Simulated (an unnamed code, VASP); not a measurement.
# One calculation of C, two programs

POSCAR

```
C
1.0
    0.0000000000      2.1270000000      3.3480000000
    1.2280000000      0.0000000000      3.3480000000
    1.2280000000      2.1270000000      0.0000000000
C
2
Direct
    0.1218671326      0.7885271326      0.2114728674
    0.8333300000      0.1666700000      0.8333300000
```

The input INCAR.step1:

```
  PREC = Accurate
  ENCUT = 520
  ISMEAR = 0
  SIGMA = 0.05
  LREAL = F
  LASPH = T
  NELM = 100
  NBANDS = 11
  GGA = PE
  ALGO = Normal
  EDIFF = 1E-4
  LWAVE = T
  LCHARG = F
```

Contents of INCAR.step2:

```
  PREC = Accurate
  ENCUT = 520
  EDIFF = 1E-6
  ISMEAR = 0
  SIGMA = 0.05
  LREAL = F
  LASPH = T
  NELM = 100
  ALGO = Normal
  ISIF = 2
  LWAVE = F
  LCHARG = F
  METAGGA = R2SCAN
  LMIXTAU = T
  NBANDS = 11
  ISTART = 1
```

KPOINTS

```
Automatic mesh
0
Gamma
  14 14 14
```

Input for the unnamed code:

```yaml
crystal:
  lattice:
    - [0.0, 2.127, 3.348]
    - [1.228, 0.0, 3.348]
    - [1.228, 2.127, 0.0]
  atoms:
    - { symbol: C, position: [0.1218671326, 0.7885271326, 0.2114728674] }
    - { symbol: C, position: [0.83333, 0.16667, 0.83333] }
basis:
  ecutwfc: 500
kpoints:
  mp_grid: { grid: [14, 14, 14] }
hamiltonian:
  xc: r2scan
scf:
  occupations: { method: gaussian, width: 0.05 }
output:
  forces: true
  stress: true
  eigenvalues: true
```

Alike in both runs: task single point; functional r2SCAN; k mesh 14 × 14 × 14; occupations gaussian, width 0.05 eV; no spin polarisation.

|  | VASP | unnamed code |
| --- | --- | --- |
| version | VASP 6.6.1 | unnamed code |
| potentials or method | VASP PAW PBE potentials, release 64 (C) | scalar-relativistic, plane waves, PAW |
| plane-wave cutoff (eV) | 520 | 500 |
| valence electrons in the cell | 8 | 8 |

```csv
,VASP,unnamed code,unnamed code less VASP
gap on the k mesh at the Fermi level (eV),none,none,-
pressure (GPa),-3.5,-4.2,-0.73
"traceless stress, the component that is largest in VASP (GPa)",-9.76,-9.11,+0.654
rms of the force components (eV/Å),2.999,3.029,+0.0298
```

VASP's potentials were made for PBE, not for r2SCAN. Atom by atom the forces differ by 0.030 eV/Å (rms over components). A gap of «none» marks a metal or a gap that the smearing closes.

How long it took:

- unnamed code: 37 s of wall time on 1 thread of an Intel Xeon at 2.5 GHz (Skylake/Cascade Lake), started by `dft run input.yaml --threads 1 --pin off --max-ram 2560MiB --backend cpu --events-out ev --progress --plain --runs-dir out`.

Each time is that of a single run on a host shared with other jobs, which can slow it. A time includes anything else that the run computed. The unnamed code was a development build.
